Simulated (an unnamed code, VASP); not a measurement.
# WS: VASP beside the unnamed code

POSCAR

```
WS
1.0
    0.0000000000      2.6398533320      2.6398533320
    2.6398533320      0.0000000000      2.6398533320
    2.6398533320      2.6398533320      0.0000000000
W S
1 1
Direct
    0.0000000000      0.0000000000      0.0000000000
    0.2500000000      0.2500000000      0.2500000000
```

File INCAR.step1:

```
PREC = Accurate
ENCUT = 520
ISMEAR = 0
SIGMA = 0.1
LREAL = False
LASPH = True
NELM = 80
NBANDS = 17
GGA = PE
ALGO = Normal
EDIFF = 1E-4
LWAVE = True
LCHARG = False
```

File INCAR.step2:

```
PREC = Accurate
ENCUT = 520
EDIFF = 1E-6
ISMEAR = 0
SIGMA = 0.1
LREAL = False
LASPH = True
NELM = 80
ALGO = Normal
ISIF = 2
LWAVE = False
LCHARG = False
METAGGA = R2SCAN
LMIXTAU = True
NBANDS = 17
ISTART = 1
```

KPOINTS

```
Automatic mesh
0
Gamma
  14 14 14
```

Input for the unnamed code:

```yaml
crystal:
  lattice:
    - [0.0, 2.639853332, 2.639853332]
    - [2.639853332, 0.0, 2.639853332]
    - [2.639853332, 2.639853332, 0.0]
  atoms:
    - { symbol: W, position: [0.0, 0.0, 0.0] }
    - { symbol: S, position: [0.25, 0.25, 0.25] }
basis:
  ecutwfc: 500
kpoints:
  mp_grid: { grid: [14, 14, 14] }
hamiltonian:
  xc: r2scan
scf:
  occupations: { method: gaussian, width: 0.1 }
  lower_state_search: "off"
output:
  forces: true
  stress: true
  eigenvalues: true
```

Alike in both runs: task single point; functional r2SCAN; k mesh 14 × 14 × 14; occupations gaussian, width 0.1 eV; no spin polarisation.

|  | VASP | unnamed code |
| --- | --- | --- |
| version | VASP 6.6.1 | unnamed code |
| potentials or method | VASP PAW PBE potentials, release 64 (W_sv, S) | scalar-relativistic, plane waves, PAW |
| plane-wave cutoff (eV) | 520 | 500 |
| valence electrons in the cell | 20 | 20 |

|  | VASP | unnamed code | unnamed code less VASP |
| --- | --- | --- | --- |
| gap on the k mesh at the Fermi level (eV) | none | none | - |
| pressure (GPa) | 2.6 | 2.3 | -0.31 |

VASP's potentials were made for PBE, not for r2SCAN. A gap of «none» marks a metal or a gap that the smearing closes. The functional is the same, so the differences come from potentials, cutoffs and numerics.

Neither program's run includes spin-orbit coupling.

How long it took:

|  | VASP | unnamed code |
| --- | --- | --- |
| wall time | not given | 5 s |
| run on | 1 core | 1 thread |
| processor | Intel Xeon 6975P-C (Granite Rapids) | Intel Xeon 6975P-C (Granite Rapids) |
| launch command | `mpirun -np 1 vasp_std > vasp.out` | `dft run input.yaml --threads 1 --pin off --max-ram 2560MiB --backend cpu --events-out ev --progress --plain --runs-dir out` |

Each time is that of a single run on a host shared with other jobs, which can slow it. A time includes anything else that the run computed. The unnamed code was a development build. These times show the scale of the cost.
